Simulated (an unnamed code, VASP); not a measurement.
## SnO: VASP beside the unnamed code

```xyz
4
Lattice="3.2982 0.0000 0.0000 -1.6491 2.8563 0.0000 0.0000 0.0000 9.2164" Properties=species:S:1:pos:R:3 pbc="T T T"
Sn    0.0000    1.9042   -0.0612
Sn    1.6491    0.9521    4.5470
O     0.0000    1.9042    3.5173
O     1.6491    0.9521    8.1255
```

Alike in both runs: task single point; functional r2SCAN; k mesh 9 × 9 × 2; no spin polarisation.

```csv
,VASP,unnamed code
version,VASP 6.6.1,unnamed code
potentials or method,"VASP PAW PBE potentials, release 64 (Sn_d, O_h)","plane waves, PAW"
plane-wave cutoff (eV),1480,500
occupations,"gaussian, width 0.01 eV",fixed
valence electrons in the cell,40,40
```

The unnamed code gave:

| Item | Value |
| --- | --- |
| gap on the k mesh at the Fermi level (eV) | 1.68 |
| pressure (GPa) | 0.0 |
| traceless stress, the component that is largest in VASP (GPa) | 0.01 |
| rms of the force components (eV/Å) | 0.000 |

Q: Which values does VASP return?

A: gap on the k mesh at the Fermi level (eV): 1.64; pressure (GPa): 0.4; traceless stress, the component that is largest in VASP (GPa): -0.06; rms of the force components (eV/Å): 0.061.

VASP's potentials were made for PBE, not for r2SCAN. Atom by atom the forces differ by 0.061 eV/Å (rms over components).

Time and hardware:

|  | VASP | unnamed code |
| --- | --- | --- |
| wall time | not given | 4.2 s |
| run on | 1 core | 2 threads |
| processor | Intel Xeon Platinum 8488C (Sapphire Rapids) | AMD EPYC 7B13 (Zen 3) |
| launch command | `mpirun -np 1 vasp_std > vasp.out` | `dft run input.yaml --threads 2 --pin off --max-ram 2764MiB --backend cpu --events-out ev --progress --plain --runs-dir out` |

Each time is that of a single run on a host shared with other jobs, which can slow it. A time includes anything else that the run computed. The unnamed code was a development build.
